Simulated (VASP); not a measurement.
# Mn (Fm-3m) in VASP: further runs, part 2 of 2

VASP 6.6.1.

**3. Single point, revPBE**

This run uses another cell than the first one, of 10.91 Å³/atom, 1.042 times its volume.

File INCAR:

```
PREC = Accurate
ENCUT = 520
EDIFF = 1E-7
ISMEAR = -1
SIGMA = 0.1
LREAL = False
LASPH = True
NELM = 60
ALGO = Normal
ISIF = 2
LWAVE = False
LCHARG = False
GGA = RE
NBANDS = 12
```

File KPOINTS:

```
Automatic mesh
0
Gamma
  17 17 17
```

File POSCAR:

```
Mn
1.0
    0.0000000000      1.7604696462      1.7604696462
    1.7604696462      0.0000000000      1.7604696462
    1.7604696462      1.7604696462      0.0000000000
Mn
1
Direct
    0.0000000000      0.0000000000      0.0000000000
```

Potentials or basis: VASP PAW PBE potentials, release 64 (Mn_pv).

Launch:

```console
> cat potpaw_PBE.64/Mn_pv/POTCAR > POTCAR
> mpirun -np 1 vasp_std > vasp.out
```

OUTCAR:

```text
PREC = Accurate
   ENCUT = 520
   EDIFF = 1E-7
   ISMEAR = -1
   LREAL = False
   LASPH = True
   NELM = 60
   ISIF = 2
   GGA = RE

 ion  position               nearest neighbor table
   1  0.000  0.000  0.000-

  LATTYP: Found a face centered cubic cell.
 ALAT       =     3.5209392924

  Lattice vectors:

 A1 = (   0.0000000000,   1.7604696462,   1.7604696462)
 A2 = (   1.7604696462,   0.0000000000,   1.7604696462)
 A3 = (   1.7604696462,   1.7604696462,   0.0000000000)

Analysis of symmetry for initial positions (statically):
=====================================================================
 Subroutine PRICEL returns:
 Original cell was already a primitive cell.

 Routine SETGRP: Setting up the symmetry group for a
 face centered cubic supercell.

 Subroutine GETGRP returns: Found 48 space group operations
 (whereof 48 operations were pure point group operations)
 out of a pool of 48 trial point group operations.

The static configuration has the point symmetry O_h .

Analysis of symmetry for dynamics (positions and initial velocities):
=====================================================================
 Subroutine PRICEL returns:
 Original cell was already a primitive cell.

 Routine SETGRP: Setting up the symmetry group for a
 face centered cubic supercell.

 Subroutine GETGRP returns: Found 48 space group operations
 (whereof 48 operations were pure point group operations)
 out of a pool of 48 trial point group operations.

The dynamic configuration has the point symmetry O_h .

 Subroutine INISYM returns: Found 48 space group operations
 (whereof 48 operations are pure point group operations),
 and found     1 'primitive' translations

----------------------------------------------------------------------------------------

                                     Primitive cell

  volume of cell :      10.9123

  direct lattice vectors                    reciprocal lattice vectors
     0.000000000  1.760469646  1.760469646    -0.284015121  0.284015121  0.284015121
     1.760469646  0.000000000  1.760469646     0.284015121 -0.284015121  0.284015121
     1.760469646  1.760469646  0.000000000     0.284015121  0.284015121 -0.284015121

  length of vectors
     2.489680050  2.489680050  2.489680050     0.491928620  0.491928620  0.491928620

  position of ions in fractional coordinates (direct lattice)
     0.000000000  0.000000000  0.000000000

  ion indices of the primitive-cell ions
   primitive index   ion index
                 1           1

----------------------------------------------------------------------------------------

 KPOINTS: Automatic mesh

Automatic generation of k-mesh.
 Grid dimensions read from file:
 generate k-points for:   17   17   17

 Generating k-lattice:

  Cartesian coordinates                     Fractional coordinates (reciprocal lattice)
    -0.016706772  0.016706772  0.016706772     0.058823529  0.000000000  0.000000000
     0.016706772 -0.016706772  0.016706772     0.000000000  0.058823529  0.000000000
     0.016706772  0.016706772 -0.016706772     0.000000000  0.000000000  0.058823529

  Length of vectors
     0.028936978  0.028936978  0.028936978

  Shift w.r.t. Gamma in fractional coordinates (k-lattice)
     0.000000000  0.000000000  0.000000000

 Subroutine IBZKPT returns following result:
 ===========================================

 Found    165 irreducible k-points:

 Following reciprocal coordinates:
            Coordinates               Weight
  0.000000  0.000000  0.000000      1.000000
  0.058824  0.000000  0.000000      8.000000
  0.117647  0.000000  0.000000      8.000000
  0.176471  0.000000  0.000000      8.000000
  0.235294  0.000000  0.000000      8.000000
  0.294118  0.000000  0.000000      8.000000
[... 16 lines left out ...]
 -0.176471  0.058824  0.000000     24.000000
 -0.117647  0.058824  0.000000     24.000000
 [... further k-points ...]
   k-points           NKPTS =    165   k-points in BZ     NKDIM =    165   number of bands    NBANDS=     12
   number of dos      NEDOS =    301   number of ions     NIONS =      1
   total plane-waves  NPLWV =   8000
   dimension x,y,z NGX =    20 NGY =   20 NGZ =   20
   dimension x,y,z NGXF=    40 NGYF=   40 NGZF=   40
   ions per type =               1
   NGX,Y,Z   is equivalent  to a cutoff of  13.35, 13.35, 13.35 a.u.
   NGXF,Y,Z  is equivalent  to a cutoff of  26.71, 26.71, 26.71 a.u.
 SYSTEM =  unknown system
   PREC   = accura    normal or accurate (medium, high low for compatibility)
   ISTART =      0    job   : 0-new  1-cont  2-samecut
   ICHARG =      2    charge: 1-file 2-atom 10-const
   ISPIN  =      1    spin polarized calculation?
   LNONCOLLINEAR =      F non collinear calculations
   LSORBIT =      F    spin-orbit coupling
   LASPH  =      T    aspherical Exc in radial PAW
   ENCUT  =  520.0 eV  38.22 Ry    6.18 a.u.   4.63  4.63  4.63*2*pi/ulx,y,z
   NELM   =     60;   NELMIN=  2; NELMDL= -5     # of ELM steps
   EDIFF  = 0.1E-06   stopping-criterion for ELM
   LREAL  =      F    real-space projection
   EDIFFG = 0.1E-05   stopping-criterion for IOM
   NSW    =      0    number of steps for IOM
   IBRION =     -1    ionic relax: 0-MD 1-quasi-New 2-CG
   NFREE  =      0    steps in history (QN), initial steepest desc. (CG)
   ISIF   =      2    stress and relaxation
   ISYM   =      2    0-nonsym 1-usesym 2-fastsym
   POTIM  = 0.5000    time-step for ionic-motion
   TEBEG  =    0.0;   TEEND  =   0.0 temperature during run
   PSTRESS=    0.0 pullay stress
   NELECT =      13.0000    total number of electrons
   NUPDOWN=      -1.0000    fix difference up-down
   EMIN   =  10.00;   EMAX   =-10.00  energy-range for DOS
   EFERMI =   0.00;   METHOD = LEGACY
   ISMEAR =    -1;   SIGMA  =   0.10  broadening in eV -4-tet -1-fermi 0-gaus
   EFERMI_NEDOS =   21; number of points for ismear=-14 and -15
   IALGO  =     38    algorithm
   IMIX   =      4    mixing-type and parameters
     AMIX     =   0.40;   BMIX     =  1.00
     AMIX_MAG =   1.60;   BMIX_MAG =  1.00
  volume/ion in A,a.u.               =      10.91        73.64
  Fermi-wavevector in a.u.,A,eV,Ry     =   1.735471  3.279565 40.978846  3.011860
  Thomas-Fermi vector in A             =   2.809070
   LORBIT       =      0    0 simple, 1 ext, 2 COOP (PROOUT), +10 PAW based schemes
   GGA     = RE    functional components
   LHFCALC =     F    Hartree Fock is set to
   AEXX    =    0.0000 exact exchange contribution
   IVDW    =     0    specifies the selected vdW correction
   LEPSILON=     F    determine dielectric tensor
   LRPA    =     F    only Hartree local field effects (RPA)
 non-spin polarized calculation
  energy-cutoff  :      520.00
  volume of cell :       10.91
 maximum number of plane-waves:       306
   NGX =  9   NGY =  9   NGZ =  9

 number of electron      12.9999988 magnetization

 Free energy of the ion-electron system (eV)
  ---------------------------------------------------
  ext. energy  EPLUGINS =         0.00000000
  ---------------------------------------------------
  free energy    TOTEN  =        -8.51020386 eV

  energy without entropy =       -8.45947490  energy(sigma->0) =       -8.48483938

 E-fermi :  10.3639     XC(G=0): -13.8401

 val. band max:       10.3601599590   @ k =   0.2353   0.1765   0.0000
 cond. band min:      10.3662566962   @ k =  -0.2941   0.2941   0.1176
 fundamental gap:      0.0060967371
 Fermi energy:        10.3639416430

 k-point     1 :       0.0000    0.0000    0.0000
  band No.  band energies     occupation
      1     -37.3478      2.00000
      2     -37.3478      2.00000
      3     -37.3478      2.00000
      4       2.1242      2.00000
      5       9.2485      1.99997
      6       9.2485      1.99997
      7       9.2485      1.99997
      8      10.9030      0.00907
      9      10.9030      0.00907
     10      31.6380      0.00000
     11      37.3762      0.00000
     12      37.3762      0.00000

 k-point     2 :       0.0588    0.0000    0.0000
  band No.  band energies     occupation
      1     -37.3728      2.00000
      2     -37.3510      2.00000
      3     -37.3510      2.00000
      4       2.2690      2.00000
      5       9.1872      1.99998
      6       9.2936      1.99996
      7       9.2936      1.99996
      8      10.8794      0.01148
      9      10.8794      0.01148
     10      31.6306      0.00000
     11      35.9863      0.00000
     12      37.3794      0.00000
[... 316 lines left out ...]
 k-point    24 :      -0.1176    0.0588    0.0000
  band No.  band energies     occupation
      1     -37.4872      2.00000
      2     -37.3835      2.00000
      3     -37.3597      2.00000
      4       3.0103      2.00000
      5       8.8877      2.00000
      6       9.4943      1.99967
      7       9.4980      1.99965
      8      10.6574      0.10089
      9      10.9596      0.00516
     10      30.9395      0.00000
     11      32.9599      0.00000
     12      36.3666      0.00000

 [... further k-points ...]
[... 5 lines left out ...]
  --------------------------------------------------------------------------------------
  -------------------------------------------------------------------------------------
  Total        0.0081037      0.0081037      0.0081037      0.0000000      0.0000000      0.0000000
  in kB        1.1898078      1.1898078      1.1898078      0.0000000      0.0000000      0.0000000
  external PRESSURE =       1.1898078 kB  Pullay stress =       0.0000000 kB

 VOLUME and BASIS-vectors are now :
 -----------------------------------------------------------------------------
  energy-cutoff  :      520.00
  volume of cell :       10.91
      direct lattice vectors                 reciprocal lattice vectors
     0.000000000  1.760469646  1.760469646    -0.284015121  0.284015121  0.284015121
     1.760469646  0.000000000  1.760469646     0.284015121 -0.284015121  0.284015121
     1.760469646  1.760469646  0.000000000     0.284015121  0.284015121 -0.284015121

 POSITION                                       TOTAL-FORCE (eV/Angst)
 -----------------------------------------------------------------------------------
      0.00000      0.00000      0.00000         0.000000      0.000000      0.000000
 -----------------------------------------------------------------------------------
    total drift:                                0.000000     -0.000000      0.000000

  FREE ENERGIE OF THE ION-ELECTRON SYSTEM (eV)
  ---------------------------------------------------
  free  energy   TOTEN  =        -8.5102038611 eV

  energy  without entropy=       -8.4594749002  energy(sigma->0) =       -8.48483938
```

OSZICAR:

```text
N       E                     dE             d eps       ncg     rms          rms(c)
DAV:   1     0.799295980938E+02    0.79930E+02   -0.78135E+03  4016   0.139E+03
DAV:   2    -0.870870096597E+01   -0.88638E+02   -0.85118E+02  4032   0.317E+02
DAV:   3    -0.101418676454E+02   -0.14332E+01   -0.14283E+01  4312   0.472E+01
DAV:   4    -0.101507874022E+02   -0.89198E-02   -0.89194E-02  4292   0.360E+00
DAV:   5    -0.101509021665E+02   -0.11476E-03   -0.11477E-03  4332   0.406E-01    0.127E+01
DAV:   6    -0.857209680755E+01    0.15788E+01   -0.45189E+00  4072   0.429E+01    0.192E+00
DAV:   7    -0.852083628073E+01    0.51261E-01   -0.17641E-01  4224   0.784E+00    0.802E-01
DAV:   8    -0.851060922683E+01    0.10227E-01   -0.40624E-03  4240   0.101E+00    0.225E-01
DAV:   9    -0.851022150926E+01    0.38772E-03   -0.10717E-03  4112   0.577E-01    0.362E-02
DAV:  10    -0.851020448616E+01    0.17023E-04   -0.12993E-05  4352   0.517E-02    0.280E-03
DAV:  11    -0.851020346744E+01    0.10187E-05   -0.31728E-07  4136   0.753E-03    0.574E-04
DAV:  12    -0.851020394782E+01   -0.48039E-06   -0.55110E-09  2280   0.102E-03    0.132E-04
DAV:  13    -0.851020386115E+01    0.86676E-07   -0.11471E-09  2036   0.580E-04
   1 F= -.85102039E+01 E0= -.84848394E+01  d E =-.507290E-01
```

Wall time 34 s (1 thread of Intel Xeon Platinum 8175M at 2.50GHz (Skylake/Cascade Lake), shared host); peak memory 0.14 GiB.

What came out:

```yaml
Free_energy: -8.5102 eV
Pressure: 0.1 GPa
```

Caveat: the PAW data sets were made with another functional, which shifts forces and pressure a little; the run has no spin polarisation. Spin polarisation is off, so any magnetic state and its effect on volume and gap are missing.

**4. Single point, revPBE (volume scaled by 1.04)**

File INCAR:

```
SYSTEM = Mn
  PREC = Accurate
  ENCUT = 520
  EDIFF = 1E-6
  ISMEAR = -1
  SIGMA = 0.1
  LREAL = .False.
  LASPH = .True.
  NELM = 100
  ALGO = Normal
  ISIF = 2
  LWAVE = .False.
  LCHARG = .False.
  GGA = RE
  NBANDS = 12
```

File KPOINTS:

```
Automatic mesh
0
Gamma
  17 17 17
  0 0 0
```

File POSCAR:

```
Mn
1.0
    0.0000000000      1.7836363772      1.7836363772
    1.7836363772      0.0000000000      1.7836363772
    1.7836363772      1.7836363772      0.0000000000
Mn
1
Direct
    0.0000000000      0.0000000000      0.0000000000
```

Potentials or basis: VASP PAW PBE potentials, release 64 (Mn_pv).

Launch:

```console
> cat potpaw_PBE.64/Mn_pv/POTCAR > POTCAR
> mpirun -np 1 vasp_std > vasp.out
```

OUTCAR:

```text
SYSTEM = Mn
   PREC = Accurate
   ENCUT = 520
   EDIFF = 1E-6
   ISMEAR = -1
   LREAL = .False.
   LASPH = .True.
   NELM = 100
   ISIF = 2
   GGA = RE

 ion  position               nearest neighbor table
   1  0.000  0.000  0.000-

  LATTYP: Found a face centered cubic cell.
 ALAT       =     3.5672727544

  Lattice vectors:

 A1 = (   0.0000000000,   1.7836363772,   1.7836363772)
 A2 = (   1.7836363772,   0.0000000000,   1.7836363772)
 A3 = (   1.7836363772,   1.7836363772,   0.0000000000)

Analysis of symmetry for initial positions (statically):
=====================================================================
 Subroutine PRICEL returns:
 Original cell was already a primitive cell.

 Routine SETGRP: Setting up the symmetry group for a
 face centered cubic supercell.

 Subroutine GETGRP returns: Found 48 space group operations
 (whereof 48 operations were pure point group operations)
 out of a pool of 48 trial point group operations.

The static configuration has the point symmetry O_h .

Analysis of symmetry for dynamics (positions and initial velocities):
[... 165 lines left out ...]
      1     -37.9132      2.00000
      2     -37.9132      2.00000
      3     -37.9132      2.00000
      4       1.7622      2.00000
      5       8.7703      1.99995
      6       8.7703      1.99995
      7       8.7703      1.99995
      8      10.3324      0.01219
      9      10.3324      0.01219
     10      30.8271      0.00000
     11      36.3048      0.00000
     12      36.3048      0.00000
[... 331 lines left out ...]
 k-point    24 :      -0.1176    0.0588    0.0000
  band No.  band energies     occupation
      1     -38.0353      2.00000
      2     -37.9447      2.00000
      3     -37.9238      2.00000
      4       2.6210      2.00000
      5       8.4299      2.00000
      6       9.0033      1.99945
      7       9.0061      1.99943
      8      10.1026      0.11500
      9      10.3867      0.00710
     10      29.9676      0.00000
     11      31.9788      0.00000
     12      35.2424      0.00000

 [... further k-points ...]

------------------------ aborting loop because EDIFF is reached ----------------------------------------

  FORCE on cell =-STRESS in cart. coord.  units (eV):
  Direction    XX          YY          ZZ          XY          YZ          ZX
  --------------------------------------------------------------------------------------
  -------------------------------------------------------------------------------------
  Total       -0.6710181     -0.6710181     -0.6710181     -0.0000000     -0.0000000      0.0000000
  in kB      -94.7318209    -94.7318209    -94.7318209     -0.0000000     -0.0000000      0.0000000
  external PRESSURE =     -94.7318209 kB  Pullay stress =       0.0000000 kB

 VOLUME and BASIS-vectors are now :
 -----------------------------------------------------------------------------
  energy-cutoff  :      520.00
  volume of cell :       11.35
      direct lattice vectors                 reciprocal lattice vectors
     0.000000000  1.783636377  1.783636377    -0.280326196  0.280326196  0.280326196
     1.783636377  0.000000000  1.783636377     0.280326196 -0.280326196  0.280326196
     1.783636377  1.783636377  0.000000000     0.280326196  0.280326196 -0.280326196

 POSITION                                       TOTAL-FORCE (eV/Angst)
 -----------------------------------------------------------------------------------
      0.00000      0.00000      0.00000        -0.000000     -0.000000     -0.000000
 -----------------------------------------------------------------------------------
    total drift:                                0.000000      0.000000      0.000000

  FREE ENERGIE OF THE ION-ELECTRON SYSTEM (eV)
  ---------------------------------------------------
  free  energy   TOTEN  =        -8.4972839671 eV

  energy  without entropy=       -8.4439262116  energy(sigma->0) =       -8.47060509
```

Wall time 31 s (1 thread of Intel Xeon Platinum 8175M at 2.50GHz (Skylake/Cascade Lake), shared host); peak memory 0.14 GiB.

What came out:

```yaml
Free_energy: -8.4973 eV
Pressure: -9.5 GPa
```

Caveat: the cell differs from its parent crystal (volume scaled by 1.04); the PAW data sets were made with another functional, which shifts forces and pressure a little; the run has no spin polarisation. Spin polarisation is off, so any magnetic state and its effect on volume and gap are missing.

**5. The runs side by side**

```tsv
cell	gap on the mesh (eV)	pressure (GPa)
a = 2.456 Å, angles 60.0°, 1 atom	none	12.0
a = 2.490 Å, angles 60.0°, 1 atom	none	0.1
a = 2.522 Å, angles 60.0°, 1 atom	none	-9.5
```

Alike in all rows: task single point; level revPBE; potentials or basis VASP PAW PBE potentials, release 64 (Mn_pv); no spin polarisation; k mesh 17 × 17 × 17; cutoff (eV) 520; smearing fermi-dirac 0.1 eV.

Caveats: the PAW data sets were made with another functional, which shifts forces and pressure a little; the run has no spin polarisation.

Absolute energies hang on the potentials; compare differences alone.
